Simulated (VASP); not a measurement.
# Zr2Cl (Pn-3m) in VASP: relaxation of cell and atoms with PBE

Aim: the relaxation of cell and atoms of Zr2Cl with PBE.

All numbers are computed with VASP 6.6.1; they aren't measurements. Logs are shortened: lines on timing, memory, paths and dates and some standing lists are left out, and cuts for length are marked.

## Step 1: The cell of the first run

Symmetry: Pn-3m, No. 224, cubic system. Conventional cell: a = 4.986 Å, b = 4.986 Å, c = 4.986 Å, α = 90.00°, β = 90.00°, γ = 90.00°. Within 2.9 Å of Zr (site symmetry -3m) lie 2 Cl at 2.16 Å. Within 2.9 Å of Cl (site symmetry -43m) lie 4 Zr at 2.16 Å.

The cell was generated, and may not be a known phase.

## Step 2: Relaxation of cell and atoms, PBE

INCAR

```
SYSTEM = Zr2Cl
ALGO = Normal
EDIFF = 1E-7
EDIFFG = -0.08
ENCUT = 500
GGA = PE
GGA_COMPAT = .False.
IBRION = 2
ISIF = 3
ISMEAR = 0
LASPH = .True.
LCHARG = .False.
LREAL = .False.
LWAVE = .False.
NELM = 120
NELMIN = 4
NSW = 36
PREC = Accurate
SIGMA = 0.2
```

KPOINTS

```
k-points
0
Gamma
  3 3 3
  0 0 0
```

POSCAR

```
Zr2Cl
1.0
    4.9855580200      0.0000000000      0.0000000000
    0.0000000000      4.9855580200      0.0000000000
    0.0000000000      0.0000000000      4.9855580200
Zr Cl
4 2
Direct
    0.2500000000      0.2500000000      0.2500000000
    0.2500000000      0.7500000000      0.7500000000
    0.7500000000      0.7500000000      0.2500000000
    0.7500000000      0.2500000000      0.7500000000
    0.0000000000      0.0000000000      0.0000000000
    0.5000000000      0.5000000000      0.5000000000
```

Potentials or basis: VASP PAW PBE potentials, release 64 (Zr_sv, Cl).

Run with:

```console
$ cat potpaw_PBE.64/Zr_sv/POTCAR potpaw_PBE.64/Cl/POTCAR > POTCAR
$ mpirun -np 1 vasp_std > vasp.out
```

OUTCAR:

```text
SYSTEM = Zr2Cl
   EDIFF = 1E-7
   EDIFFG = -0.08
   ENCUT = 500
   GGA = PE
   IBRION = 2
   ISIF = 3
   ISMEAR = 0
   LASPH = .True.
   LREAL = .False.
   NELM = 120
   NELMIN = 4
   NSW = 36
   PREC = Accurate

 ion  position               nearest neighbor table
   1  0.250  0.250  0.250-   5 2.16   6 2.16   4 3.53   2 3.53   3 3.53   2 3.53   4 3.53   2 3.53
                             3 3.53   2 3.53   3 3.53   4 3.53   4 3.53   3 3.53
   2  0.250  0.750  0.750-   5 2.16   6 2.16   4 3.53   1 3.53   3 3.53   1 3.53   3 3.53   1 3.53
                             4 3.53   1 3.53   3 3.53   4 3.53   3 3.53   4 3.53
   3  0.750  0.750  0.250-   5 2.16   6 2.16   4 3.53   1 3.53   2 3.53   2 3.53   4 3.53   1 3.53
                             4 3.53   4 3.53   1 3.53   2 3.53   2 3.53   1 3.53
   4  0.750  0.250  0.750-   5 2.16   6 2.16   3 3.53   1 3.53   2 3.53   1 3.53   3 3.53   2 3.53
                             3 3.53   3 3.53   1 3.53   2 3.53   1 3.53   2 3.53
   5  0.000  0.000  0.000-   1 2.16   2 2.16   3 2.16   4 2.16
   6  0.500  0.500  0.500-   1 2.16   2 2.16   3 2.16   4 2.16

  LATTYP: Found a simple cubic cell.
 ALAT       =     4.9855580200

  Lattice vectors:

 A1 = (   4.9855580200,   0.0000000000,   0.0000000000)
 A2 = (   0.0000000000,   4.9855580200,   0.0000000000)
 A3 = (   0.0000000000,   0.0000000000,   4.9855580200)

Analysis of symmetry for initial positions (statically):
=====================================================================
 Subroutine PRICEL returns:
 Original cell was already a primitive cell.

 Routine SETGRP: Setting up the symmetry group for a
 simple cubic supercell.

 Subroutine GETGRP returns: Found 48 space group operations
 (whereof 24 operations were pure point group operations)
 out of a pool of 48 trial point group operations.

The static configuration has the point symmetry T_d .
 The point group associated with its full space group is O_h .

Analysis of symmetry for dynamics (positions and initial velocities):
=====================================================================
 Subroutine PRICEL returns:
 Original cell was already a primitive cell.

 Routine SETGRP: Setting up the symmetry group for a
 simple cubic supercell.

 Subroutine GETGRP returns: Found 48 space group operations
 (whereof 24 operations were pure point group operations)
 out of a pool of 48 trial point group operations.

The dynamic configuration has the point symmetry T_d .
 The point group associated with its full space group is O_h .

 Subroutine INISYM returns: Found 48 space group operations
 (whereof 24 operations are pure point group operations),
 and found     1 'primitive' translations

[... 54 lines left out ...]

 Found      4 irreducible k-points:

 Following reciprocal coordinates:
            Coordinates               Weight
  0.000000  0.000000  0.000000      1.000000
  0.333333  0.000000  0.000000      6.000000
  0.333333  0.333333  0.000000     12.000000
  0.333333  0.333333  0.333333      8.000000
   k-points           NKPTS =      4   k-points in BZ     NKDIM =      4   number of bands    NBANDS=     37
   number of dos      NEDOS =    301   number of ions     NIONS =      6
   total plane-waves  NPLWV =  46656
   dimension x,y,z NGX =    36 NGY =   36 NGZ =   36
   dimension x,y,z NGXF=    72 NGYF=   72 NGZF=   72
   ions per type =               4   2
   NGX,Y,Z   is equivalent  to a cutoff of  12.00, 12.00, 12.00 a.u.
   NGXF,Y,Z  is equivalent  to a cutoff of  24.01, 24.01, 24.01 a.u.
 SYSTEM =  Zr2Cl
   PREC   = accura    normal or accurate (medium, high low for compatibility)
   ISTART =      0    job   : 0-new  1-cont  2-samecut
   ICHARG =      2    charge: 1-file 2-atom 10-const
   ISPIN  =      1    spin polarized calculation?
   LNONCOLLINEAR =      F non collinear calculations
   LSORBIT =      F    spin-orbit coupling
   LASPH  =      T    aspherical Exc in radial PAW
   ENCUT  =  500.0 eV  36.75 Ry    6.06 a.u.   9.09  9.09  9.09*2*pi/ulx,y,z
   NELM   =    120;   NELMIN=  4; NELMDL= -5     # of ELM steps
   EDIFF  = 0.1E-06   stopping-criterion for ELM
   LREAL  =      F    real-space projection
   EDIFFG = -.8E-01   stopping-criterion for IOM
   NSW    =     36    number of steps for IOM
   IBRION =      2    ionic relax: 0-MD 1-quasi-New 2-CG
   NFREE  =      1    steps in history (QN), initial steepest desc. (CG)
   ISIF   =      3    stress and relaxation
   ISYM   =      2    0-nonsym 1-usesym 2-fastsym
   POTIM  = 0.5000    time-step for ionic-motion
   TEBEG  =    0.0;   TEEND  =   0.0 temperature during run
   PSTRESS=    0.0 pullay stress
   NELECT =      62.0000    total number of electrons
   NUPDOWN=      -1.0000    fix difference up-down
   EMIN   =  10.00;   EMAX   =-10.00  energy-range for DOS
   EFERMI =   0.00;   METHOD = LEGACY
   ISMEAR =     0;   SIGMA  =   0.20  broadening in eV -4-tet -1-fermi 0-gaus
   EFERMI_NEDOS =   21; number of points for ismear=-14 and -15
   IALGO  =     38    algorithm
   IMIX   =      4    mixing-type and parameters
     AMIX     =   0.40;   BMIX     =  1.00
     AMIX_MAG =   1.60;   BMIX_MAG =  1.00
  volume/ion in A,a.u.               =      20.65       139.38
  Fermi-wavevector in a.u.,A,eV,Ry     =   1.299646  2.455974 22.981312  1.689079
  Thomas-Fermi vector in A             =   2.430896
   LORBIT       =      0    0 simple, 1 ext, 2 COOP (PROOUT), +10 PAW based schemes
   GGA     = PE    functional components
   LHFCALC =     F    Hartree Fock is set to
   AEXX    =    0.0000 exact exchange contribution
   IVDW    =     0    specifies the selected vdW correction
   LEPSILON=     F    determine dielectric tensor
   LRPA    =     F    only Hartree local field effects (RPA)
 conjugate gradient relaxation of ions
 non-spin polarized calculation
 Gauss-broadening in eV      SIGMA  =   0.20
  energy-cutoff  :      500.00
  volume of cell :      123.92
 maximum number of plane-waves:      3145
   NGX = 19   NGY = 19   NGZ = 19

--------------------------------------- Ionic step        1  -------------------------------------------

 number of electron      62.0000000 magnetization

 Free energy of the ion-electron system (eV)
  ---------------------------------------------------
  ext. energy  EPLUGINS =         0.00000000
  ---------------------------------------------------
  free energy    TOTEN  =       -32.59871711 eV

  energy without entropy =      -32.49251270  energy(sigma->0) =      -32.54561491

 E-fermi :   8.9164     XC(G=0): -10.8676

 val. band max:        8.8015274813   @ k =   0.3333   0.3333   0.0000
 cond. band min:       9.1227063715   @ k =   0.3333   0.3333   0.3333
 fundamental gap:      0.3211788902
 Fermi energy:         8.9164129829
[... 444 lines left out ...]
--------------------------------------- Ionic step        4  -------------------------------------------

 number of electron      61.9999996 magnetization

 Free energy of the ion-electron system (eV)
  ---------------------------------------------------
  ext. energy  EPLUGINS =         0.00000000
  ---------------------------------------------------
  free energy    TOTEN  =       -35.85065519 eV

  energy without entropy =      -35.68728815  energy(sigma->0) =      -35.76897167

 E-fermi :   6.3216     XC(G=0):  -9.7046

 val. band max:        6.2327606607   @ k =   0.3333   0.3333   0.0000
 cond. band min:       6.4212979327   @ k =   0.3333   0.0000   0.0000
 fundamental gap:      0.1885372720
 Fermi energy:         6.3216327853
[... 191 lines left out ...]
  FREE ENERGIE OF THE ION-ELECTRON SYSTEM (eV)
  ---------------------------------------------------
  free  energy   TOTEN  =       -35.8506551858 eV

  energy  without entropy=      -35.6872881499  energy(sigma->0) =      -35.76897167

 reached required accuracy - stopping structural energy minimisation
```

CONTCAR:

```text
Zr2Cl
   1.00000000000000
     5.4498629993450303   -0.0000000000000000   -0.0000000000000000
    -0.0000000000000000    5.4498629993450303   -0.0000000000000000
    -0.0000000000000000   -0.0000000000000000    5.4498629993450303
  Zr              Cl
     4     2
Direct
     0.2500000000000000    0.2500000000000000    0.2500000000000000
     0.2500000000000000    0.7500000000000000    0.7500000000000000
     0.7500000000000000    0.7500000000000000    0.2500000000000000
     0.7500000000000000    0.2500000000000000    0.7500000000000000
     0.0000000000000000    0.0000000000000000    0.0000000000000000
     0.5000000000000000    0.5000000000000000    0.5000000000000000

  0.00000000E+00  0.00000000E+00  0.00000000E+00
  0.00000000E+00  0.00000000E+00  0.00000000E+00
  0.00000000E+00  0.00000000E+00  0.00000000E+00
  0.00000000E+00  0.00000000E+00  0.00000000E+00
  0.00000000E+00  0.00000000E+00  0.00000000E+00
  0.00000000E+00  0.00000000E+00  0.00000000E+00
```

It took 64 s on 1 thread of Intel Xeon (Emerald Rapids), shared host; peak memory 0.21 GiB.

Results:

| Property | Result |
| --- | --- |
| Free energy | -35.8507 eV |
| Relaxed volume | 26.98 Å³/atom |
| Relaxed cell | a = 5.450 Å, b = 5.450 Å, c = 5.450 Å, α = 90.00°, β = 90.00°, γ = 90.00° |
| Space group after relaxing (to 0.1 Å) | Pn-3m (No. 224) |
| Energy gained by relaxing | 542.0 meV/atom |
| Ionic steps | 4 |
| Pressure after relaxing | -0.3 GPa |
| Band gap on the k mesh | zero (bands 31 and 32 overlap by 0.80 eV) |

Step by step:
```tsv
step	energy change (eV)	largest force (eV/Å)	pressure (GPa)	volume (Å³)
1	0.0000	0.0000	35.09	123.92
2	-0.0639	0.0000	-11.87	224.02
3	-3.2436	0.0000	-1.15	163.66
4	-3.2519	0.0000	-0.34	161.87
```

Final structure:
```xyz
6
Lattice="5.4499 0.0000 0.0000 0.0000 5.4499 0.0000 0.0000 0.0000 5.4499" Properties=species:S:1:pos:R:3 pbc="T T T"
Zr    1.3625    1.3625    1.3625
Zr    1.3625    4.0874    4.0874
Zr    4.0874    4.0874    1.3625
Zr    4.0874    1.3625    4.0874
Cl    0.0000    0.0000    0.0000
Cl    2.7249    2.7249    2.7249
```

Caveat: the k points lie up to 0.38 Å⁻¹ apart in the final cell, too coarse for converged energies and pressures of a metal; the volume moved by over 15 % at a fixed basis, so the end points are rough.

The gap in the log of VASP goes by the Fermi energy; the results here count the filled bands.